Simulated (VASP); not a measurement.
A run of VASP 6.6.1:

INCAR

```
ALGO = Normal
EDIFF = 1E-6
ENCUT = 500
GGA = PE
GGA_COMPAT = False
ISIF = 2
ISMEAR = 0
LASPH = True
LCHARG = True
LELF = True
LREAL = False
LVHAR = True
LWAVE = False
NBANDS = 29
NELM = 120
PREC = Accurate
SIGMA = 0.15
```

File KPOINTS:

```
k-points
0
Gamma
  3 3 2
```

POSCAR

```
Sb2S5
1.0
    6.7886061987      0.0000000000      0.0000000000
   -3.3943030993      5.8791054243      0.0000000000
    0.0000000000      0.0000000000      4.7248984872
Sb S
2 5
Direct
    0.6666666667      0.3333333333      0.5000000000
    0.3333333333      0.6666666667      0.0000000000
    0.3808686248      0.0862359469      0.0000000000
    0.9137640531      0.2946326779      0.0000000000
    0.7053673221      0.6191313752      0.0000000000
    0.3333333333      0.6666666667      0.5000000000
    0.0000000000      0.0000000000      0.0000000000
```

Potentials or basis: VASP PAW PBE potentials, release 64 (Sb, S).

Run with:

```sh
$ cat potpaw_PBE.64/Sb/POTCAR potpaw_PBE.64/S/POTCAR > POTCAR
$ mpirun -np 1 vasp_std > vasp.out
```

Hardware: 1 thread of Intel Xeon 8481C, on a shared host.

Task: Estimate the wall time of this run.

Result: It took 45 s on 1 thread of Intel Xeon 8481C (shared host), peak memory 0.28 GiB. Counts: scf iterations 15, k points 6.
